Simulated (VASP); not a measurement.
# Zn (Im-3m) in VASP: notebook

Zn is run at these levels: PBE; tasks: electric field gradients.

Program: VASP 6.6.1. These are calculated values, not measurements. Logs are shortened: lines on timing, memory, paths and dates and some standing lists are left out, and cuts for length are marked.

## 1. The cell of the first run

The structure is cubic, space group Im-3m (No. 229). Conventional cell: a = 3.069 Å, b = 3.069 Å, c = 3.069 Å, α = 90.00°, β = 90.00°, γ = 90.00°. Zn (site symmetry m-3m) has 14 Zn at 2.66 to 3.07 Å within 3.5 Å.

## 2. Electric field gradients, PBE (volume scaled by 0.9405)

File INCAR:

```
  PREC = Accurate
  ENCUT = 520
  EDIFF = 1E-8
  ISMEAR = -1
  SIGMA = 0.05
  LREAL = False
  LASPH = True
  NELM = 80
  ALGO = Normal
  ISIF = 2
  LWAVE = False
  LCHARG = False
  GGA = PE
  LEFG = True
  NBANDS = 12
```

File KPOINTS:

```
regular mesh
0
Gamma
  17 17 17
```

File POSCAR:

```
Zn
1.0
   -1.5346895980      1.5346895980      1.5346895980
    1.5346895980     -1.5346895980      1.5346895980
    1.5346895980      1.5346895980     -1.5346895980
Zn
1
Direct
    0.0000000000      0.0000000000      0.0000000000
```

Potentials or basis: VASP PAW PBE potentials, release 64 (Zn).

On the command line:

```sh
> cat potpaw_PBE.64/Zn/POTCAR > POTCAR
> mpirun -np 1 vasp_std > vasp.out
```

OUTCAR:

```text
PREC = Accurate
   ENCUT = 520
   EDIFF = 1E-8
   ISMEAR = -1
   LREAL = False
   LASPH = True
   NELM = 80
   ISIF = 2
   GGA = PE

 ion  position               nearest neighbor table
   1  0.000  0.000  0.000-

  LATTYP: Found a body centered cubic cell.
 ALAT       =     3.0693791960

  Lattice vectors:

 A1 = (  -1.5346895980,   1.5346895980,   1.5346895980)
 A2 = (   1.5346895980,  -1.5346895980,   1.5346895980)
 A3 = (   1.5346895980,   1.5346895980,  -1.5346895980)

Analysis of symmetry for initial positions (statically):
=====================================================================
 Subroutine PRICEL returns:
 Original cell was already a primitive cell.

 Routine SETGRP: Setting up the symmetry group for a
 body centered cubic supercell.

 Subroutine GETGRP returns: Found 48 space group operations
 (whereof 48 operations were pure point group operations)
 out of a pool of 48 trial point group operations.

The static configuration has the point symmetry O_h .

Analysis of symmetry for dynamics (positions and initial velocities):
=====================================================================
 Subroutine PRICEL returns:
 Original cell was already a primitive cell.

 Routine SETGRP: Setting up the symmetry group for a
 body centered cubic supercell.

 Subroutine GETGRP returns: Found 48 space group operations
 (whereof 48 operations were pure point group operations)
 out of a pool of 48 trial point group operations.

The dynamic configuration has the point symmetry O_h .

 Subroutine INISYM returns: Found 48 space group operations
 (whereof 48 operations are pure point group operations),
 and found     1 'primitive' translations

----------------------------------------------------------------------------------------

                                     Primitive cell

  volume of cell :      14.4584

  direct lattice vectors                    reciprocal lattice vectors
    -1.534689598  1.534689598  1.534689598     0.000000000  0.325798781  0.325798781
     1.534689598 -1.534689598  1.534689598     0.325798781  0.000000000  0.325798781
     1.534689598  1.534689598 -1.534689598     0.325798781  0.325798781  0.000000000

  length of vectors
     2.658160358  2.658160358  2.658160358     0.460749054  0.460749054  0.460749054

  position of ions in fractional coordinates (direct lattice)
     0.000000000  0.000000000  0.000000000

  ion indices of the primitive-cell ions
   primitive index   ion index
                 1           1

----------------------------------------------------------------------------------------

 KPOINTS: regular mesh

Automatic generation of k-mesh.
 Grid dimensions read from file:
 generate k-points for:   17   17   17

 Generating k-lattice:

  Cartesian coordinates                     Fractional coordinates (reciprocal lattice)
     0.000000000  0.019164634  0.019164634     0.058823529  0.000000000  0.000000000
     0.019164634  0.000000000  0.019164634     0.000000000  0.058823529  0.000000000
     0.019164634  0.019164634  0.000000000     0.000000000  0.000000000  0.058823529

  Length of vectors
     0.027102886  0.027102886  0.027102886

  Shift w.r.t. Gamma in fractional coordinates (k-lattice)
     0.000000000  0.000000000  0.000000000

 Subroutine IBZKPT returns following result:
 ===========================================

 Found    165 irreducible k-points:

 Following reciprocal coordinates:
            Coordinates               Weight
  0.000000  0.000000  0.000000      1.000000
  0.058824  0.000000  0.000000     12.000000
  0.117647  0.000000  0.000000     12.000000
  0.176471  0.000000  0.000000     12.000000
  0.235294  0.000000  0.000000     12.000000
  0.294118  0.000000  0.000000     12.000000
[... 16 lines left out ...]
  0.411765  0.117647  0.000000     48.000000
  0.176471  0.176471  0.000000     24.000000
 [... further k-points ...]
   k-points           NKPTS =    165   k-points in BZ     NKDIM =    165   number of bands    NBANDS=     12
   number of dos      NEDOS =    301   number of ions     NIONS =      1
   total plane-waves  NPLWV =   8000
   dimension x,y,z NGX =    20 NGY =   20 NGZ =   20
   dimension x,y,z NGXF=    40 NGYF=   40 NGZF=   40
   ions per type =               1
   NGX,Y,Z   is equivalent  to a cutoff of  12.51, 12.51, 12.51 a.u.
   NGXF,Y,Z  is equivalent  to a cutoff of  25.02, 25.02, 25.02 a.u.
 SYSTEM =  unknown system
   PREC   = accura    normal or accurate (medium, high low for compatibility)
   ISTART =      0    job   : 0-new  1-cont  2-samecut
   ICHARG =      2    charge: 1-file 2-atom 10-const
   ISPIN  =      1    spin polarized calculation?
   LNONCOLLINEAR =      F non collinear calculations
   LSORBIT =      F    spin-orbit coupling
   LASPH  =      T    aspherical Exc in radial PAW
   ENCUT  =  520.0 eV  38.22 Ry    6.18 a.u.   4.94  4.94  4.94*2*pi/ulx,y,z
   NELM   =     80;   NELMIN=  2; NELMDL= -5     # of ELM steps
   EDIFF  = 0.1E-07   stopping-criterion for ELM
   LREAL  =      F    real-space projection
   EDIFFG = 0.1E-06   stopping-criterion for IOM
   NSW    =      0    number of steps for IOM
   IBRION =     -1    ionic relax: 0-MD 1-quasi-New 2-CG
   NFREE  =      0    steps in history (QN), initial steepest desc. (CG)
   ISIF   =      2    stress and relaxation
   ISYM   =      2    0-nonsym 1-usesym 2-fastsym
   POTIM  = 0.5000    time-step for ionic-motion
   TEBEG  =    0.0;   TEEND  =   0.0 temperature during run
   PSTRESS=    0.0 pullay stress
   NELECT =      12.0000    total number of electrons
   NUPDOWN=      -1.0000    fix difference up-down
   EMIN   =  10.00;   EMAX   =-10.00  energy-range for DOS
   EFERMI =   0.00;   METHOD = LEGACY
   ISMEAR =    -1;   SIGMA  =   0.05  broadening in eV -4-tet -1-fermi 0-gaus
   EFERMI_NEDOS =   21; number of points for ismear=-14 and -15
   IALGO  =     38    algorithm
   IMIX   =      4    mixing-type and parameters
     AMIX     =   0.40;   BMIX     =  1.00
     AMIX_MAG =   1.60;   BMIX_MAG =  1.00
  volume/ion in A,a.u.               =      14.46        97.57
  Fermi-wavevector in a.u.,A,eV,Ry     =   1.538490  2.907325 32.204333  2.366952
  Thomas-Fermi vector in A             =   2.644851
   LORBIT       =      0    0 simple, 1 ext, 2 COOP (PROOUT), +10 PAW based schemes
   GGA     = PE    functional components
   LHFCALC =     F    Hartree Fock is set to
   AEXX    =    0.0000 exact exchange contribution
   IVDW    =     0    specifies the selected vdW correction
   LEPSILON=     F    determine dielectric tensor
   LRPA    =     F    only Hartree local field effects (RPA)
 non-spin polarized calculation
  energy-cutoff  :      520.00
  volume of cell :       14.46
 maximum number of plane-waves:       402
   NGX =  9   NGY =  9   NGZ =  9

 number of electron      11.9999995 magnetization

 Free energy of the ion-electron system (eV)
  ---------------------------------------------------
  ext. energy  EPLUGINS =         0.00000000
  ---------------------------------------------------
  free energy    TOTEN  =        -1.01169528 eV

  energy without entropy =       -1.00890472  energy(sigma->0) =       -1.01030000

 E-fermi :   3.6287     XC(G=0): -11.8341

 val. band max:        3.5988772909   @ k =   0.3529   0.2941  -0.0000
 cond. band min:       3.6311848980   @ k =  -0.4706  -0.4706   0.1765
 fundamental gap:      0.0323076071
 Fermi energy:         3.6286812873

 k-point     1 :       0.0000    0.0000    0.0000
  band No.  band energies     occupation
      1      -7.3061      2.00000
      2      -4.3723      2.00000
      3      -4.3723      2.00000
      4      -4.3723      2.00000
      5      -3.8140      2.00000
      6      -3.8140      2.00000
      7      23.6689      0.00000
      8      23.6689      0.00000
      9      23.6689      0.00000
     10      24.8772      0.00000
     11      24.8772      0.00000
     12      24.8772      0.00000

 k-point     2 :       0.0588    0.0000    0.0000
  band No.  band energies     occupation
      1      -7.1916      2.00000
      2      -4.3840      2.00000
      3      -4.3699      2.00000
      4      -4.3436      2.00000
      5      -3.8252      2.00000
      6      -3.8133      2.00000
      7      21.8412      0.00000
      8      22.7394      0.00000
      9      23.0516      0.00000
     10      24.0199      0.00000
     11      24.0751      0.00000
     12      24.7005      0.00000
[... 316 lines left out ...]
 k-point    24 :       0.1765    0.1765    0.0000
  band No.  band energies     occupation
      1      -4.9963      2.00000
      2      -4.4871      2.00000
      3      -4.3950      2.00000
      4      -3.9266      2.00000
      5      -3.7740      2.00000
      6      -3.1381      2.00000
      7      11.8433      0.00000
      8      12.1104      0.00000
      9      17.2052      0.00000
     10      23.1585      0.00000
     11      24.0764      0.00000
     12      27.9663      0.00000

 [... further k-points ...]
[... 5 lines left out ...]
  --------------------------------------------------------------------------------------
  -------------------------------------------------------------------------------------
  Total        0.4456865      0.4456865      0.4456865      0.0000000      0.0000000      0.0000000
  in kB       49.3876534     49.3876534     49.3876534      0.0000000      0.0000000      0.0000000
  external PRESSURE =      49.3876534 kB  Pullay stress =       0.0000000 kB

 VOLUME and BASIS-vectors are now :
 -----------------------------------------------------------------------------
  energy-cutoff  :      520.00
  volume of cell :       14.46
      direct lattice vectors                 reciprocal lattice vectors
    -1.534689598  1.534689598  1.534689598     0.000000000  0.325798781  0.325798781
     1.534689598 -1.534689598  1.534689598     0.325798781  0.000000000  0.325798781
     1.534689598  1.534689598 -1.534689598     0.325798781  0.325798781  0.000000000

 POSITION                                       TOTAL-FORCE (eV/Angst)
 -----------------------------------------------------------------------------------
      0.00000      0.00000      0.00000        -0.000000     -0.000000      0.000000
 -----------------------------------------------------------------------------------
    total drift:                                0.000000     -0.000000      0.000000

  FREE ENERGIE OF THE ION-ELECTRON SYSTEM (eV)
  ---------------------------------------------------
  free  energy   TOTEN  =        -1.0116952803 eV

  energy  without entropy=       -1.0089047232  energy(sigma->0) =       -1.01030000

 Electric field gradients (V/A^2)
---------------------------------------------------------------------
 ion       V_xx      V_yy      V_zz      V_xy      V_xz      V_yz
---------------------------------------------------------------------
   1      -0.000    -0.000     0.000    -0.007    -0.007    -0.007
---------------------------------------------------------------------

 Electric field gradients after diagonalization (V/A^2)
 (convention: |V_zz| > |V_xx| > |V_yy|)
----------------------------------------------------------------------
 ion       V_xx      V_yy      V_zz     asymmetry (V_yy - V_xx)/ V_zz
----------------------------------------------------------------------
   1       0.007     0.007    -0.015       0.000
----------------------------------------------------------------------

           NMR quadrupolar parameters

 Cq : quadrupolar parameter    Cq=e*Q*V_zz/h
 eta: asymmetry parameters     (V_yy - V_xx)/ V_zz
 Q  : nuclear electric quadrupole moment in mb (millibarn)
----------------------------------------------------------------------
 ion       Cq(MHz)       eta       Q (mb)
----------------------------------------------------------------------
   1      -0.000       0.000       1.000
----------------------------------------------------------------------
```

It took 29 s on 1 thread of Intel Xeon Platinum 8259CL at 2.50GHz (Skylake/Cascade Lake), shared host; peak memory 0.14 GiB.

Results:

```
Free energy            : -1.0117 eV
Pressure               : 4.9 GPa
Band gap on the k mesh : zero (band 6 reaches 7.34 eV, above the bottom of band 7 at 2.76 eV)
```

Levels at points of the mesh, in eV from the Fermi level:
```csv
k point,band 2,band 3,band 4,band 5,band 6,band 7,band 8,band 9,band 10,band 11
"(0.00, 0.00, 0.00)",-8.00,-8.00,-8.00,-7.44,-7.44,20.04,20.04,20.04,21.25,21.25
```

Caveat: without QUAD_EFG the Cq values of the log hold for a quadrupole moment of 1 mb, not for the nuclei.

[end of part 1 of 3]
